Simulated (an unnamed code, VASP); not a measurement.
Two plane-wave programs on CsI

Contents of INCAR:

```
SYSTEM = CsI
ALGO = Normal ; EDIFF = 1E-6
ENCUT = 500 ; GGA = PS
GGA_COMPAT = .False. ; ISIF = 2
ISMEAR = 0 ; LASPH = .True.
LCHARG = .False. ; LREAL = .False.
LWAVE = .False. ; NBANDS = 15
NELM = 120 ; PREC = Accurate
SIGMA = 0.02
```

Contents of KPOINTS:

```
k-points
0
Gamma
  6 6 6
  0 0 0
```

POSCAR

```
CsI
1.0
    0.0000000000      3.3364304986      3.3364304986
    3.3364304986      0.0000000000      3.3364304986
    3.3364304986      3.3364304986      0.0000000000
Cs I
1 1
Direct
    0.0000000000      0.0000000000      0.0000000000
    0.5000000000      0.5000000000      0.5000000000
```

Input for the unnamed code:

```yaml
crystal:
  lattice:
    - [0.0, 3.3364304986, 3.3364304986]
    - [3.3364304986, 0.0, 3.3364304986]
    - [3.3364304986, 3.3364304986, 0.0]
  atoms:
    - { symbol: Cs, position: [0.0, 0.0, 0.0] }
    - { symbol: I, position: [0.5, 0.5, 0.5] }
basis:
  ecutwfc: 420
kpoints:
  mp_grid: { grid: [6, 6, 6] }
  band_path: { path: [VBM, CBM], npoints: 2 }
hamiltonian:
  xc: pbesol
scf:
  occupations: { method: gaussian, width: 0.02 }
output:
  forces: true
  stress: true
  eigenvalues: true
checkpoint:
  read: start.run
  write: ck
  compress: false
  write_wavefunctions: false
  write_every: 100000
```

Alike in both runs: task single point; functional PBEsol; k mesh 6 × 6 × 6; occupations gaussian, width 0.02 eV; no spin polarisation.

```csv
,VASP,unnamed code
version,VASP 6.6.1,unnamed code
potentials or method,"VASP PAW PBE potentials, release 64 (Cs_sv, I), cutoff 500 eV","scalar-relativistic, plane waves, PAW"
valence electrons in the cell,16,26
```

VASP gave:

* gap on the k mesh at the Fermi level (eV): 3.08
* least direct gap on the mesh (eV): 3.08
* pressure (GPa): 12.1

What did the unnamed code give for the same quantities?

gap on the k mesh at the Fermi level (eV): 3.10; least direct gap on the mesh (eV): 3.10; pressure (GPa): 12.0.

VASP's potentials were made for PBE, not for PBEsol. The functional is the same, so the differences come from potentials, cutoffs and numerics. VASP's potentials hold 16 valence electrons a cell and the unnamed code's 26, so a difference there can come from the potentials and not from the codes.

Spin-orbit coupling is off throughout.
